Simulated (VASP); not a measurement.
# Ti4Ge3 (P6/mmm) in VASP: a series of runs

Runs on Ti4Ge3. Level: PBE. Tasks: single point.

Everything below comes from runs of VASP 6.6.1. Logs are shortened: lines on timing, memory, paths and dates and some standing lists are left out, and cuts for length are marked.

## (1) The cell of the first run

Symmetry: P6/mmm, No. 191, hexagonal system. The conventional cell has a = 4.543 Å, b = 4.543 Å, c = 7.745 Å, α = 90.00°, β = 90.00°, γ = 120.00°. Within 3.4 Å of Ti (site symmetry 3m) lie 4 Ti at 2.58 to 2.62 Å and 4 Ge at 2.58 to 2.92 Å. Ge (site symmetry 6/mmm) has 12 Ti at 2.92 Å within 3.8 Å. Within 3.4 Å of Ge (site symmetry -6m2) lie 2 Ti at 2.58 Å and 3 Ge at 2.62 Å.

The cell was generated, and may not be a known phase.

## (2) Single point, PBE

File INCAR:

```
SYSTEM = Ti4Ge3
PREC = Accurate ; ENCUT = 500
EDIFF = 1E-6 ; ISMEAR = 0
SIGMA = 0.2 ; LREAL = .FALSE.
LASPH = .TRUE. ; NELM = 120
ALGO = Normal ; ISIF = 2
LWAVE = .FALSE. ; LCHARG = .FALSE.
GGA = PE ; NBANDS = 54
GGA_COMPAT = .FALSE.
```

File KPOINTS:

```
regular mesh
0
G
  4 4 3
  0 0 0
```

File POSCAR:

```
Ti4Ge3
1.0
    4.5432266474      0.0000000000      0.0000000000
   -2.2716133237      3.9345496918      0.0000000000
    0.0000000000      0.0000000000      7.7446823428
Ti Ge
4 3
Direct
    0.3333333333      0.6666666667      0.3334998849
    0.3333333333      0.6666666667      0.6665001151
    0.6666666667      0.3333333333      0.6665001151
    0.6666666667      0.3333333333      0.3334998849
    0.0000000000      0.0000000000      0.5000000000
    0.3333333333      0.6666666667      0.0000000000
    0.6666666667      0.3333333333      0.0000000000
```

Potentials or basis: VASP PAW PBE potentials, release 64 (Ti_sv, Ge_d).

On the command line:

```console
$ cat potpaw_PBE.64/Ti_sv/POTCAR potpaw_PBE.64/Ge_d/POTCAR > POTCAR
$ mpirun -np 1 vasp_std > vasp.out
```

OUTCAR:

```text
SYSTEM = Ti4Ge3
   PREC = Accurate
   ENCUT = 500
   EDIFF = 1E-6
   ISMEAR = 0
   LREAL = .FALSE.
   LASPH = .TRUE.
   NELM = 120
   ISIF = 2
   GGA = PE

 ion  position               nearest neighbor table
   1  0.333  0.667  0.333-   2 2.58   6 2.58   4 2.62   4 2.62   4 2.62
   2  0.333  0.667  0.667-   1 2.58   6 2.58   3 2.62   3 2.62   3 2.62
   3  0.667  0.333  0.667-   4 2.58   7 2.58   2 2.62   2 2.62   2 2.62
   4  0.667  0.333  0.333-   3 2.58   7 2.58   1 2.62   1 2.62   1 2.62
   5  0.000  0.000  0.500-
   6  0.333  0.667  0.000-   1 2.58   2 2.58   7 2.62   7 2.62   7 2.62
   7  0.667  0.333  0.000-   3 2.58   4 2.58   6 2.62   6 2.62   6 2.62

  LATTYP: Found a hexagonal cell.
 ALAT       =     4.5432266474
 C/A-ratio  =     1.7046656361

  Lattice vectors:

 A1 = (   4.5432266474,   0.0000000000,   0.0000000000)
 A2 = (  -2.2716133237,   3.9345496918,   0.0000000000)
 A3 = (   0.0000000000,   0.0000000000,   7.7446823428)

Analysis of symmetry for initial positions (statically):
=====================================================================
 Subroutine PRICEL returns:
 Original cell was already a primitive cell.

 Routine SETGRP: Setting up the symmetry group for a
 hexagonal supercell.

 Subroutine GETGRP returns: Found 24 space group operations
 (whereof 24 operations were pure point group operations)
 out of a pool of 24 trial point group operations.

The static configuration has the point symmetry D_6h.

Analysis of symmetry for dynamics (positions and initial velocities):
=====================================================================
 Subroutine PRICEL returns:
 Original cell was already a primitive cell.

 Routine SETGRP: Setting up the symmetry group for a
 hexagonal supercell.

 Subroutine GETGRP returns: Found 24 space group operations
 (whereof 24 operations were pure point group operations)
 out of a pool of 24 trial point group operations.

The dynamic configuration has the point symmetry D_6h.

 Subroutine INISYM returns: Found 24 space group operations
 (whereof 24 operations are pure point group operations),
 and found     1 'primitive' translations

----------------------------------------------------------------------------------------

                                     Primitive cell

  volume of cell :     138.4405

  direct lattice vectors                    reciprocal lattice vectors
     4.543226647  0.000000000  0.000000000     0.220107883  0.127079346  0.000000000
    -2.271613324  3.934549692  0.000000000     0.000000000  0.254158691  0.000000000
     0.000000000  0.000000000  7.744682343     0.000000000  0.000000000  0.129120854

  length of vectors
     4.543226647  4.543226647  7.744682343     0.254158691  0.254158691  0.129120854

  position of ions in fractional coordinates (direct lattice)
     0.333333333  0.666666667  0.333499885
     0.333333333  0.666666667  0.666500115
     0.666666667  0.333333333  0.666500115
     0.666666667  0.333333333  0.333499885
     0.000000000  0.000000000  0.500000000
     0.333333333  0.666666667  0.000000000
     0.666666667  0.333333333  0.000000000

  ion indices of the primitive-cell ions
   primitive index   ion index
                 1           1
                 2           2
                 3           3
                 4           4
                 5           5
                 6           6
                 7           7

----------------------------------------------------------------------------------------

 KPOINTS: regular mesh

Automatic generation of k-mesh.
 Grid dimensions read from file:
 generate k-points for:    4    4    3

 Generating k-lattice:

  Cartesian coordinates                     Fractional coordinates (reciprocal lattice)
     0.055026971  0.031769836  0.000000000     0.250000000 -0.000000000  0.000000000
     0.000000000  0.063539673  0.000000000     0.000000000  0.250000000  0.000000000
     0.000000000  0.000000000  0.043040285     0.000000000  0.000000000  0.333333333

  Length of vectors
     0.063539673  0.063539673  0.043040285

  Shift w.r.t. Gamma in fractional coordinates (k-lattice)
     0.000000000  0.000000000  0.000000000

 Subroutine IBZKPT returns following result:
 ===========================================

 Found      8 irreducible k-points:

 Following reciprocal coordinates:
            Coordinates               Weight
  0.000000  0.000000  0.000000      1.000000
  0.250000 -0.000000  0.000000      6.000000
  0.500000 -0.000000  0.000000      3.000000
  0.250000  0.250000  0.000000      6.000000
  0.000000  0.000000  0.333333      2.000000
  0.250000 -0.000000  0.333333     12.000000
  0.500000 -0.000000  0.333333      6.000000
  0.250000  0.250000  0.333333     12.000000
   k-points           NKPTS =      8   k-points in BZ     NKDIM =      8   number of bands    NBANDS=     54
   number of dos      NEDOS =    301   number of ions     NIONS =      7
   total plane-waves  NPLWV =  72576
   dimension x,y,z NGX =    36 NGY =   36 NGZ =   56
   dimension x,y,z NGXF=    72 NGYF=   72 NGZF=  112
   ions per type =               4   3
   NGX,Y,Z   is equivalent  to a cutoff of  13.17, 13.17, 12.02 a.u.
   NGXF,Y,Z  is equivalent  to a cutoff of  26.35, 26.35, 24.04 a.u.
 SYSTEM =  Ti4Ge3
   PREC   = accura    normal or accurate (medium, high low for compatibility)
   ISTART =      0    job   : 0-new  1-cont  2-samecut
   ICHARG =      2    charge: 1-file 2-atom 10-const
   ISPIN  =      1    spin polarized calculation?
   LNONCOLLINEAR =      F non collinear calculations
   LSORBIT =      F    spin-orbit coupling
   LASPH  =      T    aspherical Exc in radial PAW
   ENCUT  =  500.0 eV  36.75 Ry    6.06 a.u.   8.28  8.28 14.12*2*pi/ulx,y,z
   NELM   =    120;   NELMIN=  2; NELMDL= -5     # of ELM steps
   EDIFF  = 0.1E-05   stopping-criterion for ELM
   LREAL  =      F    real-space projection
   EDIFFG = 0.1E-04   stopping-criterion for IOM
   NSW    =      0    number of steps for IOM
   IBRION =     -1    ionic relax: 0-MD 1-quasi-New 2-CG
   NFREE  =      0    steps in history (QN), initial steepest desc. (CG)
   ISIF   =      2    stress and relaxation
   ISYM   =      2    0-nonsym 1-usesym 2-fastsym
   POTIM  = 0.5000    time-step for ionic-motion
   TEBEG  =    0.0;   TEEND  =   0.0 temperature during run
   PSTRESS=    0.0 pullay stress
   NELECT =      90.0000    total number of electrons
   NUPDOWN=      -1.0000    fix difference up-down
   EMIN   =  10.00;   EMAX   =-10.00  energy-range for DOS
   EFERMI =   0.00;   METHOD = LEGACY
   ISMEAR =     0;   SIGMA  =   0.20  broadening in eV -4-tet -1-fermi 0-gaus
   EFERMI_NEDOS =   21; number of points for ismear=-14 and -15
   IALGO  =     38    algorithm
   IMIX   =      4    mixing-type and parameters
     AMIX     =   0.40;   BMIX     =  1.00
     AMIX_MAG =   1.60;   BMIX_MAG =  1.00
  volume/ion in A,a.u.               =      19.78       133.46
  Fermi-wavevector in a.u.,A,eV,Ry     =   1.418191  2.679992 27.364922  2.011265
  Thomas-Fermi vector in A             =   2.539342
   LORBIT       =      0    0 simple, 1 ext, 2 COOP (PROOUT), +10 PAW based schemes
   GGA     = PE    functional components
   LHFCALC =     F    Hartree Fock is set to
   AEXX    =    0.0000 exact exchange contribution
   IVDW    =     0    specifies the selected vdW correction
   LEPSILON=     F    determine dielectric tensor
   LRPA    =     F    only Hartree local field effects (RPA)
 non-spin polarized calculation
 Gauss-broadening in eV      SIGMA  =   0.20
  energy-cutoff  :      500.00
  volume of cell :      138.44
 maximum number of plane-waves:      3526
 NGX is ok and might be reduce to    36

 number of electron      90.0000063 magnetization

 Free energy of the ion-electron system (eV)
  ---------------------------------------------------
  ext. energy  EPLUGINS =         0.00000000
  ---------------------------------------------------
  free energy    TOTEN  =       -42.97555913 eV

  energy without entropy =      -42.81822932  energy(sigma->0) =      -42.89689423

 E-fermi :   6.4700     XC(G=0): -10.6779

 val. band max:        6.4521793459   @ k =   0.5000  -0.0000   0.0000
 cond. band min:       6.4871791998   @ k =   0.2500   0.2500   0.3333
 fundamental gap:      0.0349998539
 Fermi energy:         6.4700116061

 k-point     1 :       0.0000    0.0000    0.0000
  band No.  band energies     occupation
      1     -50.2028      2.00000
      2     -50.1230      2.00000
      3     -50.0067      2.00000
      4     -49.9321      2.00000
      5     -26.7192      2.00000
      6     -26.7192      2.00000
[... 46 lines left out ...]
     53       7.8008      0.00000
     54       7.9214      0.00000

 k-point     2 :       0.2500   -0.0000    0.0000
  band No.  band energies     occupation
      1     -50.1781      2.00000
      2     -50.0990      2.00000
      3     -50.0320      2.00000
      4     -49.9567      2.00000
      5     -26.7468      2.00000
      6     -26.6725      2.00000
[... 46 lines left out ...]
     53       8.1897      0.00000
     54       8.2331      0.00000

 k-point     3 :       0.5000   -0.0000    0.0000
  band No.  band energies     occupation
      1     -50.1380      2.00000
      2     -50.0727      2.00000
      3     -50.0600      2.00000
      4     -49.9964      2.00000
      5     -26.7721      2.00000
      6     -26.6966      2.00000
[... 46 lines left out ...]
     53       8.1974      0.00000
     54       8.7412      0.00000
[... 172 lines left out ...]
 k-point     7 :       0.5000   -0.0000    0.3333
  band No.  band energies     occupation
      1     -50.1380      2.00000
      2     -50.0727      2.00000
      3     -50.0600      2.00000
      4     -49.9964      2.00000
      5     -26.7722      2.00000
      6     -26.6965      2.00000
[... 46 lines left out ...]
     53       8.4284      0.00000
     54       9.0849      0.00000

 k-point     8 :       0.2500    0.2500    0.3333
  band No.  band energies     occupation
      1     -50.1380      2.00000
      2     -50.0727      2.00000
      3     -50.0600      2.00000
      4     -49.9964      2.00000
      5     -26.7887      2.00000
      6     -26.7107      2.00000
[... 46 lines left out ...]
     53       8.5262      0.00000
     54       8.6045      0.00000

------------------------ aborting loop because EDIFF is reached ----------------------------------------

  FORCE on cell =-STRESS in cart. coord.  units (eV):
  Direction    XX          YY          ZZ          XY          YZ          ZX
  --------------------------------------------------------------------------------------
  -------------------------------------------------------------------------------------
  Total       -0.0480519     -0.0480519      0.3932994      0.0000000     -0.0000000     -0.0000000
  in kB       -0.5561063     -0.5561063      4.5516708      0.0000000     -0.0000000     -0.0000000
  external PRESSURE =       1.1464860 kB  Pullay stress =       0.0000000 kB

 VOLUME and BASIS-vectors are now :
 -----------------------------------------------------------------------------
  energy-cutoff  :      500.00
  volume of cell :      138.44
      direct lattice vectors                 reciprocal lattice vectors
     4.543226647  0.000000000  0.000000000     0.220107883  0.127079346  0.000000000
    -2.271613324  3.934549692  0.000000000     0.000000000  0.254158691  0.000000000
     0.000000000  0.000000000  7.744682343     0.000000000  0.000000000  0.129120854

 POSITION                                       TOTAL-FORCE (eV/Angst)
 -----------------------------------------------------------------------------------
     -0.00000      2.62303      2.58285         0.000000      0.000000     -0.000440
     -0.00000      2.62303      5.16183         0.000000      0.000000      0.000440
      2.27161      1.31152      5.16183        -0.000000     -0.000000      0.000440
      2.27161      1.31152      2.58285        -0.000000      0.000000     -0.000440
      0.00000      0.00000      3.87234         0.000000      0.000000     -0.000000
     -0.00000      2.62303      0.00000        -0.000000     -0.000000     -0.000000
      2.27161      1.31152      0.00000         0.000000      0.000000     -0.000000
 -----------------------------------------------------------------------------------
    total drift:                               -0.000000      0.000000      0.000000

  FREE ENERGIE OF THE ION-ELECTRON SYSTEM (eV)
  ---------------------------------------------------
  free  energy   TOTEN  =       -42.9755591288 eV

  energy  without entropy=      -42.8182293215  energy(sigma->0) =      -42.89689423
```

It took 1.9 min on 1 thread of Intel Xeon (Emerald Rapids), shared host; peak memory 0.26 GiB.

What came out:

| Property | Result |
| --- | --- |
| Free energy | -42.9756 eV |
| Pressure | 0.1 GPa |
| Band gap on the k mesh | zero (bands 45 and 46 overlap by 0.53 eV) |

Caveat: the k points lie up to 0.40 Å⁻¹ apart, too coarse for converged energies and pressures of a metal.

## (3) Single point, PBE

This run uses another cell than the first one, of 16.09 Å³/atom.

File INCAR:

```
SYSTEM = Ti4Ge3
PREC = Accurate
ENCUT = 500
EDIFF = 1E-6
ISMEAR = 0
SIGMA = 0.2
LREAL = .FALSE.
LASPH = .TRUE.
NELM = 120
ALGO = Normal
ISIF = 2
LWAVE = .FALSE.
LCHARG = .FALSE.
GGA = PE
NBANDS = 54
GGA_COMPAT = .FALSE.
```

KPOINTS is that of step 2.

File POSCAR:

```
Ti4Ge3
1.0
    5.2492620329     -0.0000000028      0.0000000000
   -2.6246310141      4.5459942730      0.0000000000
    0.0000000000      0.0000000000      4.7196049796
Ti Ge
4 3
Direct
    0.0000000000      0.0000000000      0.2673146331
    0.0000000000      0.0000000000      0.7326853669
    0.3333333333      0.6666666667      0.5000000000
    0.6666666667      0.3333333333      0.5000000000
    0.0000000000      0.5000000000      0.0000000000
    0.5000000000      0.0000000000      0.0000000000
    0.5000000000      0.5000000000      0.0000000000
```

Potentials or basis: VASP PAW PBE potentials, release 64 (Ti_sv, Ge_d).

On the command line:

```console
$ cat potpaw_PBE.64/Ti_sv/POTCAR potpaw_PBE.64/Ge_d/POTCAR > POTCAR
$ mpirun -np 1 vasp_std > vasp.out
```

Wall time 56 s (1 thread of Intel Xeon 8481C, shared host); peak memory 0.23 GiB.

Results (log left out):

```yaml
Free_energy: -47.1731 eV
Pressure: 0.2 GPa
Largest_force: 0.093 eV/Å
Band_gap_on_the_k_mesh: zero (bands 45 and 46 overlap by 0.72 eV)
```

Forces in eV/Å, atoms in the order of the input:
```
Ti   0.000  0.000 -0.093
Ti   0.000  0.000  0.093
Ti   0.000  0.000  0.000
Ti   0.000  0.000  0.000
Ge   0.000  0.000  0.000
Ge   0.000  0.000  0.000
Ge   0.000  0.000  0.000
```

Stress tensor (GPa, compression positive):
```
0.05 0.00 0.00
0.00 0.05 0.00
0.00 0.00 0.38
```

Levels at points of the mesh, in eV from the Fermi level:
```csv
k point,band 43,band 44,band 45,band 46,band 47,band 48
"(0.00, 0.00, 0.00)",-1.68,-1.68,0.51,0.51,0.63,0.63
"(0.50, 0.00, 0.00)",-1.36,-1.09,-0.68,-0.21,0.50,0.67
```

Caveat: the k points lie up to 0.44 Å⁻¹ apart, too coarse for converged energies and pressures of a metal.

The gap in the log of VASP goes by the Fermi energy; the results here count the filled bands.